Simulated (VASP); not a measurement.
## C: relaxation of cell and atoms with LDA

Crystal: C.

```xyz
2
Lattice="1.2280 0.7090 3.3470 -1.2280 0.7090 3.3470 0.0000 -1.4180 3.3470" Properties=species:S:1:pos:R:3 pbc="T T T"
C     0.0000    0.0000    8.3943
C     0.0000    0.0000    1.6467
```

| Property | Result |
| --- | --- |
| Program | VASP 6.6.1 |
| Task | relaxation of cell and atoms |
| Functional | LDA |
| Potentials or basis | VASP PAW LDA potentials, release 64 (C) |
| Cutoff | 600 eV |
| k mesh | 21 × 21 × 21 |
| Occupations | fermi-dirac, width 0.1 eV |
| Spin | no spin polarisation |
| Dipole correction | no |
| Further INCAR settings | ALGO = Normal; EDIFF = 1e-07; IBRION = 2; EDIFFG = -0.01; NSW = 80; ISIF = 3 |

```json
{
  "Relaxed volume": "8.51 Å³/atom",
  "Relaxed cell": "a = 3.575 Å, b = 3.575 Å, c = 3.575 Å, α = 40.00°, β = 40.00°, γ = 40.00°",
  "Space group after relaxing (to 0.1 Å)": "R-3m (No. 166)",
  "Energy gained by relaxing": "13.3 meV/atom",
  "Ionic steps": "11",
  "Pressure after relaxing": "0.1 GPa",
  "Largest force after relaxing": "0.009 eV/Å"
}
```

Forces on the atoms (eV/Å):
```
C    0.000  0.000  0.009
C    0.000  0.000 -0.009
```

Stress tensor (GPa, compression positive):
```
0.16 0.00 0.00
0.00 0.16 0.00
0.00 0.00 0.01
```

The path:
```
step  energy change (eV)  largest force (eV/Å)  pressure (GPa)  volume (Å³)
   1              0.0000                0.9030           -3.78        17.48
   2             -0.0031                0.5925            8.25        16.97
   3             -0.0243                0.1278            2.38        17.22
   4             -0.0217                0.2073           -4.22        17.46
   5             -0.0260                0.0008           -0.22        17.31
   6             -0.0260                0.0018           -0.16        17.31
   7             -0.0261                0.0011           -0.12        17.29
   8             -0.0263                0.0009           -0.10        17.23
   9             -0.0265                0.0051           -0.01        17.12
  10             -0.0264                0.0135            0.22        16.89
  11             -0.0265                0.0088            0.11        17.01
```

Final structure:
```cif
data_structure
_symmetry_space_group_name_H-M 'P 1'
_symmetry_Int_Tables_number 1
_cell_length_a 3.5751
_cell_length_b 3.5751
_cell_length_c 3.5751
_cell_angle_alpha 40.005
_cell_angle_beta 40.005
_cell_angle_gamma 40.005
_cell_volume 17.01
loop_
_atom_site_label
_atom_site_type_symbol
_atom_site_fract_x
_atom_site_fract_y
_atom_site_fract_z
_atom_site_occupancy
C1 C 0.83338 0.83338 0.83338 1
C2 C 0.16662 0.16662 0.16662 1
```

Run time: 40 min on 1 thread of Oxide Virtual Turin-like Processor, with other jobs on the host, peak memory 0.21 GiB.

LDA usually gives volumes a few per cent too small. Zero-point motion and thermal expansion aren't in these numbers.
